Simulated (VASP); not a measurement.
Here is a VASP 6.6.1 calculation.

The input INCAR:

```
PREC = Accurate
ENCUT = 520
EDIFF = 1E-7
ISMEAR = 0
SIGMA = 0.05
LREAL = False
LASPH = True
NELM = 100
ALGO = Fast
ISIF = 2
LWAVE = False
LCHARG = False
GGA = PS
NBANDS = 23
```

File KPOINTS:

```
Automatic mesh
0
Gamma
  8 8 8
```

File POSCAR:

```
AcSi
1.0
    2.3438631073     -5.8026734670      0.0000000000
    2.3438631073      5.8026734670      0.0000000000
    0.0000000000      0.0000000000      4.0531597028
Ac Si
2 2
Direct
    0.8576439495      0.1423560505      0.2500000000
    0.1423560505      0.8576439495      0.7500000000
    0.5641955098      0.4358044902      0.2500000000
    0.4358044902      0.5641955098      0.7500000000
```

Potentials or basis: VASP PAW PBE potentials, release 64 (Ac, Si).

Launch:

```console
$ cat potpaw_PBE.64/Ac/POTCAR potpaw_PBE.64/Si/POTCAR > POTCAR
$ mpirun -np 1 vasp_std > vasp.out
```

(1) Predict the largest force.

(2) Estimate the band gap on the k mesh.

(3) Estimate the pressure.

## Answers

(1) 0.011 eV/Å.

(2) zero (bands 15 and 16 overlap by 1.36 eV).

(3) -0.4 GPa.

Caveat: the PAW data sets were made with another functional, which shifts forces and pressure a little; spin-orbit coupling is left out, which moves the levels of the heavy elements.

The PBEsol single point behind this (4 atoms in its input) took 12 min (wall time) on one MPI rank of Intel Xeon Platinum 8488C (Sapphire Rapids). The host was shared with other jobs, which can slow a run.
